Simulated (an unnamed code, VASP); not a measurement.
## One calculation of Mg, two programs

File INCAR:

```
AGGAC = 1.0 ; AGGAX = 1.0
ALDAC = 0.0 ; ALDAX = 1.0
ALGO = Fast ; EDIFF = 1E-7
ENCUT = 520 ; GGA = B5
ISIF = 2 ; ISMEAR = -1
LASPH = True ; LCHARG = False
LREAL = False ; LWAVE = False
NBANDS = 12 ; NELM = 80
PREC = Accurate ; SIGMA = 0.05
```

The input KPOINTS:

```
k-points
0
Gamma
  6 6 2
```

POSCAR

```
Mg
1.0
    3.1768261656      0.0000000000      0.0000000000
   -1.5884130828      2.7512121628      0.0000000000
    0.0000000000      0.0000000000     10.3188620100
Mg
4
Direct
    0.6666666667      0.3333333333      0.7500000000
    0.0000000000      0.0000000000      0.5000000000
    0.3333333333      0.6666666667      0.2500000000
    0.0000000000      0.0000000000      0.0000000000
```

File input.yaml:

```yaml
crystal:
  lattice:
    - [3.1768261656, 0.0, 0.0]
    - [-1.5884130828, 2.7512121628, 0.0]
    - [0.0, 0.0, 10.31886201]
  atoms:
    - { symbol: Mg, position: [0.6666666667, 0.3333333333, 0.75] }
    - { symbol: Mg, position: [0.0, 0.0, 0.5] }
    - { symbol: Mg, position: [0.3333333333, 0.6666666667, 0.25] }
    - { symbol: Mg, position: [0.0, 0.0, 0.0] }
hamiltonian:
  xc: blyp
  pseudopotentials: { kind: paw }
kpoints:
  mp_grid: { grid: [6, 6, 2] }
scf:
  occupations: { method: fermi_dirac, width: 0.05 }
  n_extra_bands: 10
output:
  forces: true
  stress: true
  eigenvalues: true
  dos: { projected: true, de: 0.05, nscf_kmesh: { grid: [9, 9, 3] } }
```

Alike in both runs: functional BLYP; k mesh 6 × 6 × 2; occupations fermi-dirac, width 0.05 eV; no spin polarisation.

|  | VASP | unnamed code |
| --- | --- | --- |
| version | VASP 6.6.1 | unnamed code |
| potentials or method | VASP PAW PBE potentials, release 64 (Mg) | unnamed-code PAW |
| plane-wave cutoff (eV) | 520 | 420 |
| valence electrons in the cell | 8 | 40 |
| task | single point | projected density of states |

|  | VASP | unnamed code | unnamed code less VASP |
| --- | --- | --- | --- |
| gap on the k mesh at the Fermi level (eV) | none | none | - |
| pressure (GPa) | 1.4 | 1.4 | +0.04 |
| traceless stress, the component that is largest in VASP (GPa) | 0.13 | 0.12 | -0.014 |

VASP's potentials were made for PBE, not for BLYP. A gap of «none» marks a metal or a gap that the smearing closes. VASP's potentials hold 8 valence electrons a cell and the unnamed code's 40, so a difference there can come from the potentials and not from the codes.

The k mesh is coarse, so the values compare programs but aren't converged.

How long it took:

|  | VASP | unnamed code |
| --- | --- | --- |
| wall time | not given | 2.2 s |
| run on | 1 core | 2 threads |
| processor | Intel Xeon Platinum 8124M (Skylake/Cascade Lake) | AMD EPYC 7R43 (Zen 3) |
| launch command | `mpirun -np 1 vasp_std > vasp.out` | `dft run input.yaml --threads 2 --pin off --max-ram 5632MiB --backend cpu --events-out ev --progress --plain --runs-dir out` |

Each run was timed once on a shared host, so it is rough. A run may also have computed things that aren't shown. The unnamed code was a development build. These times show the scale of the cost.
